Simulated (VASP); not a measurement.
Sc: relaxation of cell and atoms with LDA

Crystal: Sc.

```
Sc
1.0
     3.22958    0.00000    0.00000
    -1.61479    2.79690    0.00000
     0.00000    0.00000    4.98623
Sc
2
Direct
  0.33333 0.66667 0.25000
  0.66667 0.33333 0.75000
```

```
Program                : VASP 6.6.1
Task                   : relaxation of cell and atoms
Functional             : LDA
Potentials or basis    : VASP PAW LDA potentials, release 64 (Sc_sv)
Cutoff                 : 600 eV
k mesh                 : 12 × 12 × 8
Occupations            : gaussian, width 0.1 eV
Spin                   : no spin polarisation
Dipole correction      : no
Further INCAR settings : ALGO = Normal; EDIFF = 1e-06; IBRION = 2; EDIFFG = -0.002; NSW = 100; ISIF = 3
```

* Relaxed volume: 22.57 Å³/atom
* Relaxed cell: a = 3.231 Å, b = 3.231 Å, c = 4.991 Å, α = 90.00°, β = 90.00°, γ = 120.00°
* Space group after relaxing (to 0.1 Å): P6_3/mmc (No. 194)
* Energy gained by relaxing: 0.0 meV/atom
* Ionic steps: 8
* Pressure after relaxing: 0.0 GPa
* Band gap on the k mesh: zero (bands 11 and 12 overlap by 1.65 eV)

Final structure:
```
Sc
1.0
     3.23127    0.00000    0.00000
    -1.61563    2.79836    0.00000
     0.00000    0.00000    4.99136
Sc
2
Direct
  0.33333 0.66667 0.25000
  0.66667 0.33333 0.75000
```

Levels at points of the mesh, in eV from the Fermi level:
```csv
k point,band 7,band 8,band 9,band 10,band 11,band 12,band 13,band 14,band 15
"(0.00, 0.00, 0.00)",-27.29,-27.25,-5.22,-1.76,1.00,1.63,1.63,1.99,2.15
"(0.50, 0.00, 0.00)",-27.41,-27.34,-1.65,-1.18,-0.79,-0.25,1.32,1.44,2.04
"(0.00, 0.00, 0.50)",-27.34,-27.34,-3.55,-3.55,1.04,1.04,1.52,1.52,1.52
"(0.50, 0.00, 0.50)",-27.40,-27.40,-1.60,-1.60,0.09,0.09,1.50,1.50,2.50
```

Wall time 3.6 min on 1 thread of Intel(R) Xeon(R) Platinum 8259CL CPU @ 2.50GHz (Skylake/Cascade Lake), on a shared host, peak memory 0.21 GiB.
